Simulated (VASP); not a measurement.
# Al15CdN16 (a cell with a defect) in VASP: a series of runs, part 2 of 2

VASP 6.6.1. Earlier steps stand in the parts before.

## (3) Single point, PBE, collinear spin

INCAR reads:

```
ALGO = Normal ; EDIFF = 1E-7
ENCUT = 520 ; GGA = PE
ISIF = 2 ; ISMEAR = -1
ISPIN = 2 ; LASPH = T
LCHARG = F ; LORBIT = 11
LREAL = Auto ; LWAVE = F
MAGMOM = 0 0 0 0 0 0 0 0 0 0 0 0 0 0 0 0.07 0.38 0.01 0 0.06 0.12 0 0.01 0 0.11 0.01 0.02 0 0.01 0 0 0 ; NBANDS = 94
NELM = 150 ; NUPDOWN = 1.0
PREC = Accurate ; SIGMA = 0.01
```

KPOINTS reads:

```
Automatic mesh
0
Gamma
  1 1 1
  0.25 0.25 0.25
```

POSCAR reads:

```
Al15CdN16
1.0
    6.2595139128      0.0000000578      0.0000000000
   -3.1297570064      5.4208980350      0.0000000000
    0.0000000000      0.0000000000     10.0348065929
Al Cd N
15 1 16
Direct
    0.3361709187      0.1657144358      0.2421363035
    0.3392734681      0.1638632994      0.7554199950
    0.1697684372      0.3339953231      0.9969943275
    0.3368802201      0.6710656018      0.2445895493
    0.1641512685      0.8306063841      0.5011003703
    0.3386022718      0.6698226147      0.7551123373
    0.1667236956      0.8325773240      1.0000423859
    0.8318668263      0.1657837245      0.2446348900
    0.6717721931      0.3381717263      0.5008399937
    0.8336478519      0.1648911953      0.7548910443
    0.6702620562      0.3363922615      1.0000067360
    0.8346967157      0.6677306023      0.2492394181
    0.6661919671      0.8373052094      0.4992976538
    0.8356941872      0.6674203391      0.7495898946
    0.6697875587      0.8334444819      1.0000299819
    0.1629460287      0.3398851647      0.5054339715
    0.3502214032      0.1516736443      0.4309160452
    0.1698073858      0.3330299735      0.1884221022
    0.3369481471      0.1660214832      0.9434595753
    0.1730045966      0.3309238902      0.7172620575
    0.3513760519      0.7052300611      0.4294319679
    0.1653169486      0.8306400404      0.1869861683
    0.3362914508      0.6719790453      0.9431357884
    0.1709764017      0.8316150330      0.6901875043
    0.7984965359      0.1519490770      0.4293379558
    0.6713488258      0.3364912555      0.1870784445
    0.8316550947      0.1674176381      0.9430938065
    0.6715278315      0.3321016215      0.6900889077
    0.8322762083      0.6701362201      0.4399636322
    0.6711807093      0.8314417921      0.1867999302
    0.8342624790      0.6686277052      0.9378796075
    0.6699591514      0.8333489514      0.6903245160
```

Potentials or basis: VASP PAW PBE potentials, release 64 (Al, Cd, N).

Run with:

```bash
$ cat potpaw_PBE.64/Al/POTCAR potpaw_PBE.64/Cd/POTCAR potpaw_PBE.64/N/POTCAR > POTCAR
$ mpirun -np 1 vasp_std > vasp.out
```

OUTCAR:

```text
EDIFF = 1E-7
   ENCUT = 520
   GGA = PE
   ISIF = 2
   ISMEAR = -1
   ISPIN = 2
   LASPH = T
   LORBIT = 11
   LREAL = Auto
   NELM = 150
   NUPDOWN = 1.0
   PREC = Accurate

 ion  position               nearest neighbor table
   1  0.336  0.166  0.242-  18 1.89  22 1.90  26 1.90  17 1.90   7 3.03  11 3.03   3 3.06   4 3.10
                             8 3.10  12 3.13  12 3.13   8 3.16   4 3.16   9 3.17   5 3.17  16 3.24
   2  0.339  0.164  0.755-  20 1.85  19 1.89  24 1.92  28 1.92  11 3.04   7 3.04   3 3.04   6 3.09
                            10 3.09   9 3.13   5 3.13  14 3.13  14 3.13  16 3.15  10 3.17   6 3.17
   3  0.170  0.334  0.997-  19 1.89  23 1.91  27 1.91  18 1.92   6 3.03  10 3.04   2 3.04   1 3.06
                             4 3.08   8 3.09  11 3.13  15 3.13   7 3.13   7 3.13  15 3.13  11 3.13
   4  0.337  0.671  0.245-  21 1.86  22 1.89  30 1.90  18 1.92   7 3.04  15 3.05   3 3.08   8 3.10
                             1 3.10  13 3.12  12 3.13  12 3.13   5 3.14   1 3.16   8 3.16  16 3.17
   5  0.164  0.831  0.501-  21 1.85  17 1.88  24 1.90  29 1.90  14 3.06  16 3.07   9 3.08  12 3.09
                            13 3.12   2 3.13   6 3.13  13 3.14   4 3.14   1 3.17   9 3.18  16 3.19
   6  0.339  0.670  0.755-  20 1.88  23 1.89  24 1.90  32 1.91   3 3.03  15 3.04   7 3.05  16 3.08
                             2 3.09  10 3.10  14 3.12  13 3.12   5 3.13  14 3.14  10 3.16   2 3.17
   7  0.167  0.833  0.000-  22 1.88  23 1.88  19 1.89  31 1.91   1 3.03   2 3.04   4 3.04   6 3.05
                            12 3.08  14 3.09  11 3.11  15 3.11   3 3.13   3 3.13  15 3.15  11 3.15
   8  0.832  0.166  0.245-  25 1.86  26 1.89  30 1.90  18 1.92  11 3.04  15 3.04   3 3.09   4 3.10
                             1 3.10  13 3.11  12 3.13  12 3.13   9 3.14   1 3.16   4 3.16  16 3.17
   9  0.672  0.338  0.501-  25 1.85  17 1.89  28 1.90  29 1.90  14 3.07  16 3.07   5 3.08  12 3.09
[... 17 lines left out ...]
  19  0.337  0.166  0.943-   2 1.89  11 1.89   3 1.89   7 1.89
  20  0.173  0.331  0.717-   2 1.85   6 1.88  10 1.88  16 2.13
  21  0.351  0.705  0.429-   5 1.85  13 1.85   4 1.86  16 2.12
  22  0.165  0.831  0.187-   7 1.88   4 1.89  12 1.90   1 1.90
[... 8 lines left out ...]
  31  0.834  0.669  0.938-  14 1.89  15 1.89  11 1.91   7 1.91
  32  0.670  0.833  0.690-  14 1.89   6 1.91  10 1.91  13 1.92

  LATTYP: Found a hexagonal cell.
 ALAT       =     6.2595139128
 C/A-ratio  =     1.6031287306

  Lattice vectors:

 A1 = (   6.2595139128,   0.0000000578,   0.0000000000)
 A2 = (  -3.1297570064,   5.4208980350,   0.0000000000)
 A3 = (   0.0000000000,   0.0000000000,  10.0348065929)

Analysis of symmetry for initial positions (statically):
=====================================================================
 Subroutine PRICEL returns:
 Original cell was already a primitive cell.

 Routine SETGRP: Setting up the symmetry group for a
 hexagonal supercell.

 Subroutine GETGRP returns: Found  1 space group operations
 (whereof  1 operations were pure point group operations)
 out of a pool of 24 trial point group operations.

The static configuration has the point symmetry C_1 .

Analysis of symmetry for dynamics (positions and initial velocities):
=====================================================================
 Subroutine PRICEL returns:
 Original cell was already a primitive cell.

 Routine SETGRP: Setting up the symmetry group for a
 hexagonal supercell.

 Subroutine GETGRP returns: Found  1 space group operations
 (whereof  1 operations were pure point group operations)
 out of a pool of 24 trial point group operations.

[... 169 lines left out ...]
   EFERMI =   0.00;   METHOD = LEGACY
   ISMEAR =    -1;   SIGMA  =   0.01  broadening in eV -4-tet -1-fermi 0-gaus
   EFERMI_NEDOS =   21; number of points for ismear=-14 and -15
   IALGO  =     38    algorithm
   IMIX   =      4    mixing-type and parameters
     AMIX     =   0.40;   BMIX     =  1.00
     AMIX_MAG =   1.60;   BMIX_MAG =  1.00
  volume/ion in A,a.u.               =      10.64        71.81
  Fermi-wavevector in a.u.,A,eV,Ry     =   1.208578  2.283882 19.873501  1.460661
  Thomas-Fermi vector in A             =   2.344182
   LORBIT       =     11    0 simple, 1 ext, 2 COOP (PROOUT), +10 PAW based schemes
   GGA     = PE    functional components
   LHFCALC =     F    Hartree Fock is set to
   AEXX    =    0.0000 exact exchange contribution
   IVDW    =     0    specifies the selected vdW correction
   LEPSILON=     F    determine dielectric tensor
   LRPA    =     F    only Hartree local field effects (RPA)
 spin polarized calculation
  energy-cutoff  :      520.00
  volume of cell :      340.50
 maximum number of plane-waves:      9148
 NGX is ok and might be reduce to    48

 number of electron     137.0000005 magnetization       0.9999962

 Free energy of the ion-electron system (eV)
  ---------------------------------------------------
  ext. energy  EPLUGINS =         0.00000000
  ---------------------------------------------------
  free energy    TOTEN  =      -231.67767239 eV

  energy without entropy =     -231.67753049  energy(sigma->0) =     -231.67760144

 E-fermi :   6.0610     XC(G=0): -10.9643

 val. band max:        5.9982079594   @ k =  -0.2500   0.5000   0.2500
 cond. band min:       6.1220291825   @ k =  -0.2500   0.5000   0.2500
 fundamental gap:      0.1238212231
 Fermi energy:         6.1046108858

 spin component 1

 k-point     1 :       0.2500    0.2500    0.2500
  band No.  band energies     occupation
      1      -8.8050      1.00000
      2      -8.4422      1.00000
      3      -8.2089      1.00000
      4      -8.0961      1.00000
      5      -7.8908      1.00000
      6      -7.7779      1.00000
[... 487 lines left out ...]
     79      12.5907      0.00000
     80      12.8084      0.00000
 Fermi energy:         6.0609899945

 spin component 2

 k-point     1 :       0.2500    0.2500    0.2500
  band No.  band energies     occupation
      1      -8.7466      1.00000
      2      -8.3554      1.00000
      3      -8.1544      1.00000
      4      -8.0577      1.00000
      5      -7.8249      1.00000
      6      -7.7185      1.00000
[... 487 lines left out ...]
     79      12.6062      0.00000
     80      12.8390      0.00000
 [bands above 80 left out]

------------------------ aborting loop because EDIFF is reached ----------------------------------------

  FORCE on cell =-STRESS in cart. coord.  units (eV):
  Direction    XX          YY          ZZ          XY          YZ          ZX
  --------------------------------------------------------------------------------------
  -------------------------------------------------------------------------------------
  Total        7.9900094      6.7206242     20.2413844     -1.0352099     -0.5231181      1.0593764
  in kB       37.5955998     31.6227282     95.2423139     -4.8710001     -2.4614414      4.9847112
  external PRESSURE =      54.8202139 kB  Pullay stress =       0.0000000 kB

 VOLUME and BASIS-vectors are now :
 -----------------------------------------------------------------------------
  energy-cutoff  :      520.00
  volume of cell :      340.50
      direct lattice vectors                 reciprocal lattice vectors
     6.259513913  0.000000058  0.000000000     0.159756813  0.092235641  0.000000000
    -3.129757006  5.420898035  0.000000000    -0.000000002  0.184471279  0.000000000
     0.000000000  0.000000000 10.034806593     0.000000000  0.000000000  0.099653141

 POSITION                                       TOTAL-FORCE (eV/Angst)
 -----------------------------------------------------------------------------------
      1.58562      0.89832      2.42979         0.165358     -0.076226      0.311636
      1.61083      0.88829      7.58049         0.152840     -0.082711     -0.055246
      0.01734      1.81055     10.00465        -0.147175      0.058381      0.002183
      0.00843      3.63778      2.45441         0.107695     -0.086161     -0.138687
     -1.57209      4.50263      5.02845        -0.111486      0.451085     -0.117796
      0.02310      3.63104      7.57741         0.064292     -0.078695      0.023408
[... 24 lines left out ...]
      3.12944      3.62456      9.41144         0.161242     -0.080833     -0.002351
      1.58544      4.51750      6.92727        -0.170838      0.108075     -0.140881
 -----------------------------------------------------------------------------------
    total drift:                                0.010710     -0.000050      0.016655

  FREE ENERGIE OF THE ION-ELECTRON SYSTEM (eV)
  ---------------------------------------------------
  free  energy   TOTEN  =      -231.6776723908 eV

  energy  without entropy=     -231.6775304947  energy(sigma->0) =     -231.67760144

 total charge

# of ion       s       p       d       tot
------------------------------------------
    1        0.376   0.434   0.000   0.810
    2        0.376   0.440   0.000   0.816
    3        0.372   0.424   0.000   0.796
    4        0.376   0.437   0.000   0.813
    5        0.377   0.445   0.000   0.822
    6        0.376   0.439   0.000   0.815
[... 24 lines left out ...]
   31        1.230   2.619   0.000   3.849
   32        1.229   2.606   0.000   3.835
--------------------------------------------------
tot         25.881  48.732   9.577  84.190

 magnetization (x)

# of ion       s       p       d       tot
------------------------------------------
    1       -0.001  -0.001   0.000  -0.002
    2       -0.000   0.000   0.000   0.000
    3       -0.000  -0.000   0.000  -0.000
    4       -0.001  -0.001   0.000  -0.001
    5       -0.001  -0.000   0.000  -0.001
    6       -0.000   0.000   0.000   0.000
[... 24 lines left out ...]
   31        0.000   0.001   0.000   0.001
   32       -0.000   0.001   0.000   0.001
--------------------------------------------------
tot          0.001   0.658   0.054   0.714
```

Run time: 17 min. Hardware: 1 thread of Intel Xeon Platinum 8259CL at 2.50GHz (Skylake/Cascade Lake), shared host; peak memory 0.71 GiB.

What came out:

```
Free energy                                           : -231.6777 eV
Pressure                                              : 5.5 GPa
Largest force                                         : 0.479 eV/Å
Net moment                                            : 1.00 μB per cell
Site moments                                          : Al -0.00, +0.00 (each value once); Cd +0.09; N +0.24, +0.01, +0.00, +0.05, +0.15, -0.00, +0.14 (each value once) μB
Valence electrons inside the program's atomic spheres : Al 0.81, 0.82, 0.80 (each value once); Cd 10.53; N 3.78, 3.83, 3.86, 3.84, 3.85 (each value once)
```

Forces on the atoms (eV/Å):
```
Al   0.165 -0.076  0.312
Al   0.153 -0.083 -0.055
Al  -0.147  0.058  0.002
Al   0.108 -0.086 -0.139
Al  -0.111  0.451 -0.118
Al   0.064 -0.079  0.023
Al  -0.127  0.067  0.001
Al   0.110 -0.046 -0.155
Al  -0.446 -0.127 -0.101
Al   0.111 -0.015  0.056
Al  -0.096  0.052  0.023
Al   0.123 -0.101  0.014
Al   0.211 -0.139  0.197
Al   0.143 -0.090  0.009
Al  -0.111  0.092 -0.004
Cd   0.347 -0.176  0.037
N    0.170 -0.089 -0.006
N   -0.229  0.135 -0.009
N    0.175 -0.103  0.034
N   -0.255  0.137  0.093
N   -0.069  0.011 -0.065
N   -0.144  0.099 -0.030
N    0.193 -0.103 -0.017
N   -0.138  0.061  0.075
N   -0.064  0.030 -0.068
N   -0.155  0.120 -0.037
N    0.184 -0.141 -0.025
N   -0.129  0.090  0.061
N    0.158 -0.085 -0.006
N   -0.182  0.110  0.039
N    0.161 -0.081 -0.002
N   -0.171  0.108 -0.141
```

Caveat: the k points lie up to 0.58 Å⁻¹ apart; the total moment is fixed, so each spin has its own Fermi level and the state may be an excited one.

## (4) Single point, PBE, collinear spin

INCAR reads:

```
SYSTEM = Al15CdN16
PREC = Accurate
ENCUT = 520
EDIFF = 1E-6
ISMEAR = -1
SIGMA = 0.01
LREAL = Auto
LASPH = .True.
NELM = 150
ALGO = Normal
ISIF = 2
LWAVE = .False.
LCHARG = .False.
ISPIN = 2
MAGMOM = 0 0 0 0 0 0 0 0 0 0 0 0 0 0 0 0.12 0.4 0.04 0.05 0.35 0.24 0.04 0.04 0 0.22 0.03 0.06 0 0.01 0.01 0 0
LORBIT = 11
NUPDOWN = 2.0
GGA = PE
NELECT = 136.0
NBANDS = 94
```

KPOINTS is that of step 3.

POSCAR reads:

```
Al15CdN16
1.0
    6.2595139128      0.0000000578      0.0000000000
   -3.1297570064      5.4208980350      0.0000000000
    0.0000000000      0.0000000000     10.0348065929
Al Cd N
15 1 16
Direct
    0.3361418938      0.1652732235      0.2410816316
    0.3373853048      0.1635787700      0.7530040236
    0.1663136789      0.3351221650      0.9990673720
    0.3388654893      0.6728572547      0.2424585295
    0.1625636253      0.8321387449      0.5017307024
    0.3384573514      0.6759478838      0.7536939688
    0.1636116635      0.8323610041      0.9983449736
    0.8277314529      0.1622847870      0.2429807821
    0.6703297959      0.3395322107      0.5017463527
    0.8253741629      0.1631162172      0.7535319099
    0.6674840437      0.3374322122      0.9985876219
    0.8344410464      0.6669433620      0.2477532172
    0.6689607231      0.8331337621      0.5016593614
    0.8338334435      0.6675422522      0.7504775517
    0.6684487184      0.8328123005      0.9984432386
    0.1599586225      0.3417761167      0.4951457467
    0.3499200754      0.1530667186      0.4307207326
    0.1677677819      0.3327593968      0.1910353270
    0.3315114633      0.1682953598      0.9412372869
    0.1678481379      0.3338208524      0.7118797585
    0.3571668243      0.7112379230      0.4305815019
    0.1664665733      0.8316416659      0.1861814409
    0.3332882807      0.6704754605      0.9413870864
    0.1681573573      0.8331473554      0.6895663334
    0.7901025883      0.1441044547      0.4307022716
    0.6700076433      0.3352152487      0.1863303061
    0.8307928157      0.1687703398      0.9417387302
    0.6683760740      0.3334172833      0.6897048416
    0.8333304338      0.6689218339      0.4388899365
    0.6706855301      0.8303704950      0.1854890157
    0.8322927076      0.6685125371      0.9377248578
    0.6682471287      0.8330731957      0.6904421518
```

Run with:

```bash
$ cat potpaw_PBE.64/Al/POTCAR potpaw_PBE.64/Cd/POTCAR potpaw_PBE.64/N/POTCAR > POTCAR
$ mpirun -np 1 vasp_std > vasp.out
```

Run time: 15 min. Hardware: 1 thread of Intel Xeon Platinum 8259CL at 2.50GHz (Skylake/Cascade Lake), shared host; peak memory 0.71 GiB.

The run converged. Its results:

* Free energy: -237.6492 eV
* Largest force: 0.526 eV/Å
* Net moment: 2.00 μB per cell
* Site moments: Al -0.00, +0.00 (each value once); Cd +0.17; N +0.28, +0.04, +0.05, +0.30, +0.24, +0.02, +0.00, +0.23, +0.01 (each value once) μB
* Valence electrons inside the program's atomic spheres: Al 0.80, 0.81, 0.79, 0.82, 0.83 (each value once); Cd 10.47; N 3.77, 3.82, 3.83, 3.75, 3.80, 3.85, 3.84, 3.86 (each value once)

Forces in eV/Å, atoms in the order of the input:
```
Al   0.134 -0.077  0.237
Al   0.129 -0.050 -0.044
Al  -0.144  0.039  0.008
Al  -0.007 -0.058 -0.043
Al  -0.040  0.415 -0.165
Al   0.059 -0.046 -0.003
Al  -0.159  0.097  0.057
Al   0.089  0.015 -0.129
Al  -0.401 -0.147 -0.136
Al   0.091 -0.030  0.075
Al  -0.085  0.064  0.017
Al   0.185 -0.082  0.004
Al   0.205 -0.180  0.223
Al   0.126 -0.069 -0.002
Al  -0.085  0.099 -0.030
Cd   0.438 -0.259  0.134
N    0.199 -0.165  0.138
N   -0.219  0.149 -0.012
N    0.218 -0.081  0.014
N   -0.105  0.038  0.048
N   -0.222  0.082 -0.154
N   -0.166  0.033 -0.039
N    0.171 -0.139  0.007
N   -0.138  0.059  0.068
N   -0.172  0.213 -0.140
N   -0.159  0.105 -0.044
N    0.203 -0.131 -0.064
N   -0.143  0.077  0.037
N    0.162 -0.102  0.018
N   -0.188  0.120  0.026
N    0.165 -0.090 -0.011
N   -0.141  0.099 -0.094
```

Caveat: the k points lie up to 0.58 Å⁻¹ apart; the cell carries a net charge on a neutralising background, which shifts energy and pressure; the cell is charged against a uniform background, so pressure and absolute levels hang on convention; the total moment is fixed, so each spin has its own Fermi level and the state may be an excited one.
